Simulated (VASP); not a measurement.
Here is a VASP 6.6.1 calculation.

Contents of INCAR:

```
SYSTEM = TiAl
PREC = Accurate
ENCUT = 500
EDIFF = 1E-6
ISMEAR = 0
SIGMA = 0.1
LREAL = .False.
LASPH = .True.
NELM = 200
ALGO = Normal
ISIF = 2
LWAVE = .False.
LCHARG = .True.
ISPIN = 2
MAGMOM = 0.5 0.5 0 0
LORBIT = 11
LMAXMIX = 4
GGA = PE
LELF = .True.
LVHAR = .True.
NBANDS = 27
GGA_COMPAT = .False.
```

The input KPOINTS:

```
Automatic mesh
0
Gamma
  2 2 2
  0 0 0
```

POSCAR

```
TiAl
1.0
    3.9937770000      0.0000000000      0.0000000000
    0.0000000000      3.9937770000      0.0000000000
    0.0000000000      0.0000000000      3.9937770000
Ti Al
2 2
Direct
    0.0000000000      0.0000000000      0.0000000000
    0.5000000000      0.5000000000      0.0000000000
    0.5000000000      0.0000000000      0.5000000000
    0.0000000000      0.5000000000      0.5000000000
```

Potentials or basis: VASP PAW PBE potentials, release 64 (Ti_sv, Al).

Launch:

```sh
$ cat potpaw_PBE.64/Ti_sv/POTCAR potpaw_PBE.64/Al/POTCAR > POTCAR
$ mpirun -np 1 vasp_std > vasp.out
```

**Question.** Estimate the net moment.

**Answer.** 0.84 μB per cell.

**Question.** What does it give for the pressure?

**Answer.** 3.2 GPa.

**Question.** What does it give for the site moments?

**Answer.** Ti +0.27; Al +0.01 μB.

Stress tensor (GPa, compression positive):
```
 6.03  0.00  0.00
 0.00  6.03  0.00
 0.00  0.00 -2.35
```

Caveat: the k points lie up to 0.79 Å⁻¹ apart; a moment this small can come from the mesh or the smearing.

Timing: the PBE single point behind this (4 atoms in its input) took 20 s on one MPI rank of Intel Xeon 8481C. The host was shared with other jobs, which can slow a run.
